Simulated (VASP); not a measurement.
# ZrN (Fm-3m) in VASP: single point with PBE

Aim: the single point of ZrN with PBE.

Program: VASP 6.6.1. These are calculated values, not measurements. Logs are shortened: lines on timing, memory, paths and dates and some standing lists are left out, and cuts for length are marked.

### 1 The cell of the first run

The structure is cubic, space group Fm-3m (No. 225). The conventional cell has a = 4.600 Å, b = 4.600 Å, c = 4.600 Å, α = 90.00°, β = 90.00°, γ = 90.00°. Zr (site symmetry m-3m) has 6 N at 2.30 Å within 3.0 Å. N (site symmetry m-3m) has 6 Zr at 2.30 Å within 3.0 Å.

### 2 Single point, PBE

The input, INCAR:

```
SYSTEM = ZrN
ALGO     = Normal         ! electronic algorithm
EDIFF    = 1E-6           ! SCF threshold, eV
ENCUT    = 600            ! plane-wave cutoff, eV
GGA      = PE             ! functional
GGA_COMPAT= .FALSE.      
ISIF     = 2              ! what is computed and relaxed
ISMEAR   = 1              ! smearing method
LASPH    = .TRUE.         ! aspherical terms in the spheres
LCHARG   = .TRUE.         ! write CHGCAR
LELF     = .TRUE.         ! ELF
LREAL    = .FALSE.        ! projectors in reciprocal space
LVHAR    = .TRUE.       
LWAVE    = .FALSE.        ! write WAVECAR
NBANDS   = 16             ! bands
NELM     = 120            ! most SCF steps
PREC     = Accurate       ! precision mode
SIGMA    = 0.1            ! smearing width, eV
```

The input, KPOINTS:

```
k-points
0
G
  11 11 11
  0 0 0
```

The input, POSCAR:

```
ZrN
1.0
    0.0000000000      2.3000000000      2.3000000000
    2.3000000000      0.0000000000      2.3000000000
    2.3000000000      2.3000000000      0.0000000000
Zr N
1 1
Direct
    0.5000000000      0.5000000000      0.5000000000
    0.0000000000      0.0000000000      0.0000000000
```

Potentials or basis: VASP PAW PBE potentials, release 64 (Zr_sv, N).

Started as:

```console
$ cat potpaw_PBE.64/Zr_sv/POTCAR potpaw_PBE.64/N/POTCAR > POTCAR
$ mpirun -np 1 vasp_std > vasp.out
```

OUTCAR:

```text
SYSTEM = ZrN
   EDIFF = 1E-6
   ENCUT = 600
   GGA = PE
   ISIF = 2
   ISMEAR = 1
   LASPH = .TRUE.
   LREAL = .FALSE.
   NELM = 120
   PREC = Accurate

 ion  position               nearest neighbor table
   1  0.500  0.500  0.500-   2 2.30   2 2.30   2 2.30   2 2.30   2 2.30   2 2.30
   2  0.000  0.000  0.000-   1 2.30   1 2.30   1 2.30   1 2.30   1 2.30   1 2.30

  LATTYP: Found a face centered cubic cell.
 ALAT       =     4.6000000000

  Lattice vectors:

 A1 = (   0.0000000000,   2.3000000000,   2.3000000000)
 A2 = (   2.3000000000,   0.0000000000,   2.3000000000)
 A3 = (   2.3000000000,   2.3000000000,   0.0000000000)

Analysis of symmetry for initial positions (statically):
=====================================================================
 Subroutine PRICEL returns:
 Original cell was already a primitive cell.

 Routine SETGRP: Setting up the symmetry group for a
 face centered cubic supercell.

 Subroutine GETGRP returns: Found 48 space group operations
 (whereof 48 operations were pure point group operations)
 out of a pool of 48 trial point group operations.

The static configuration has the point symmetry O_h .

Analysis of symmetry for dynamics (positions and initial velocities):
=====================================================================
 Subroutine PRICEL returns:
 Original cell was already a primitive cell.

 Routine SETGRP: Setting up the symmetry group for a
 face centered cubic supercell.

 Subroutine GETGRP returns: Found 48 space group operations
 (whereof 48 operations were pure point group operations)
 out of a pool of 48 trial point group operations.

The dynamic configuration has the point symmetry O_h .

 Subroutine INISYM returns: Found 48 space group operations
 (whereof 48 operations are pure point group operations),
 and found     1 'primitive' translations

----------------------------------------------------------------------------------------

                                     Primitive cell

  volume of cell :      24.3340

  direct lattice vectors                    reciprocal lattice vectors
     0.000000000  2.300000000  2.300000000    -0.217391304  0.217391304  0.217391304
     2.300000000  0.000000000  2.300000000     0.217391304 -0.217391304  0.217391304
     2.300000000  2.300000000  0.000000000     0.217391304  0.217391304 -0.217391304

  length of vectors
     3.252691193  3.252691193  3.252691193     0.376532784  0.376532784  0.376532784

  position of ions in fractional coordinates (direct lattice)
[... 75 lines left out ...]
   LSORBIT =      F    spin-orbit coupling
   LASPH  =      T    aspherical Exc in radial PAW
   ENCUT  =  600.0 eV  44.10 Ry    6.64 a.u.   6.50  6.50  6.50*2*pi/ulx,y,z
   NELM   =    120;   NELMIN=  2; NELMDL= -5     # of ELM steps
   EDIFF  = 0.1E-05   stopping-criterion for ELM
   LREAL  =      F    real-space projection
   EDIFFG = 0.1E-04   stopping-criterion for IOM
   NSW    =      0    number of steps for IOM
   IBRION =     -1    ionic relax: 0-MD 1-quasi-New 2-CG
   NFREE  =      0    steps in history (QN), initial steepest desc. (CG)
   ISIF   =      2    stress and relaxation
   ISYM   =      2    0-nonsym 1-usesym 2-fastsym
   POTIM  = 0.5000    time-step for ionic-motion
   TEBEG  =    0.0;   TEEND  =   0.0 temperature during run
   PSTRESS=    0.0 pullay stress
   NELECT =      17.0000    total number of electrons
   NUPDOWN=      -1.0000    fix difference up-down
   EMIN   =  10.00;   EMAX   =-10.00  energy-range for DOS
   EFERMI =   0.00;   METHOD = LEGACY
   ISMEAR =     1;   SIGMA  =   0.10  broadening in eV -4-tet -1-fermi 0-gaus
   EFERMI_NEDOS =   21; number of points for ismear=-14 and -15
   IALGO  =     38    algorithm
   IMIX   =      4    mixing-type and parameters
     AMIX     =   0.40;   BMIX     =  1.00
     AMIX_MAG =   1.60;   BMIX_MAG =  1.00
  volume/ion in A,a.u.               =      12.17        82.11
  Fermi-wavevector in a.u.,A,eV,Ry     =   1.452624  2.745062 28.709889  2.110117
  Thomas-Fermi vector in A             =   2.569985
   LORBIT       =      0    0 simple, 1 ext, 2 COOP (PROOUT), +10 PAW based schemes
   GGA     = PE    functional components
   LHFCALC =     F    Hartree Fock is set to
   AEXX    =    0.0000 exact exchange contribution
   IVDW    =     0    specifies the selected vdW correction
   LEPSILON=     F    determine dielectric tensor
   LRPA    =     F    only Hartree local field effects (RPA)
 non-spin polarized calculation
 Methfessel and Paxton  Order N= 1 SIGMA  =   0.10
  energy-cutoff  :      600.00
  volume of cell :       24.33
 maximum number of plane-waves:       869
 NGX is ok and might be reduce to    28

 number of electron      17.0000000 magnetization

 Free energy of the ion-electron system (eV)
  ---------------------------------------------------
  ext. energy  EPLUGINS =         0.00000000
  ---------------------------------------------------
  free energy    TOTEN  =       -20.36613669 eV

  energy without entropy =      -20.36551119  energy(sigma->0) =      -20.36592819

 E-fermi :  11.7915     XC(G=0): -12.4522

 val. band max:       11.7634076412   @ k =  -0.0909   0.0909   0.0000
 cond. band min:      11.8056815778   @ k =  -0.0909   0.0909   0.0000
 fundamental gap:      0.0422739366
 Fermi energy:        11.7914791535

 k-point     1 :       0.0000    0.0000    0.0000
  band No.  band energies     occupation
      1     -37.7749      2.00000
      2     -15.4062      2.00000
      3     -15.4062      2.00000
      4     -15.4062      2.00000
      5      -4.3888      2.00000
      6       9.1987      2.00000
[... 433 lines left out ...]
      3     -15.6292      2.00000
      4     -15.4408      2.00000
      5      -3.1679      2.00000
      6       5.7765      2.00000
[... 8 lines left out ...]
     15      24.5143      0.00000
     16      25.6640      0.00000

 [... further k-points ...]
[... 5 lines left out ...]
  --------------------------------------------------------------------------------------
  -------------------------------------------------------------------------------------
  Total       -0.1019172     -0.1019172     -0.1019172      0.0000000      0.0000000      0.0000000
  in kB       -6.7103422     -6.7103422     -6.7103422      0.0000000      0.0000000      0.0000000
  external PRESSURE =      -6.7103422 kB  Pullay stress =       0.0000000 kB

 VOLUME and BASIS-vectors are now :
 -----------------------------------------------------------------------------
  energy-cutoff  :      600.00
  volume of cell :       24.33
      direct lattice vectors                 reciprocal lattice vectors
     0.000000000  2.300000000  2.300000000    -0.217391304  0.217391304  0.217391304
     2.300000000  0.000000000  2.300000000     0.217391304 -0.217391304  0.217391304
     2.300000000  2.300000000  0.000000000     0.217391304  0.217391304 -0.217391304

 POSITION                                       TOTAL-FORCE (eV/Angst)
 -----------------------------------------------------------------------------------
      2.30000      2.30000      2.30000        -0.000000     -0.000000     -0.000000
      0.00000      0.00000      0.00000         0.000000      0.000000      0.000000
 -----------------------------------------------------------------------------------
    total drift:                                0.000000      0.000000      0.000000

  FREE ENERGIE OF THE ION-ELECTRON SYSTEM (eV)
  ---------------------------------------------------
  free  energy   TOTEN  =       -20.3661366873 eV

  energy  without entropy=      -20.3655111916  energy(sigma->0) =      -20.36592819
```

Wall time 33 s (1 thread of AMD EPYC 7R13 (Zen 3), shared host); peak memory 0.14 GiB.

Results:

| Item | Value |
| --- | --- |
| Free energy | -20.3661 eV |
| Pressure | -0.7 GPa |
| Band gap on the k mesh | zero (an odd number of electrons rules out a gap without spin polarisation) |

Caveat: an odd number of electrons without spin polarisation forces a metal; a magnetic or distorted state may lie lower.

The gap in the log of VASP goes by the Fermi energy; the results here count the filled bands.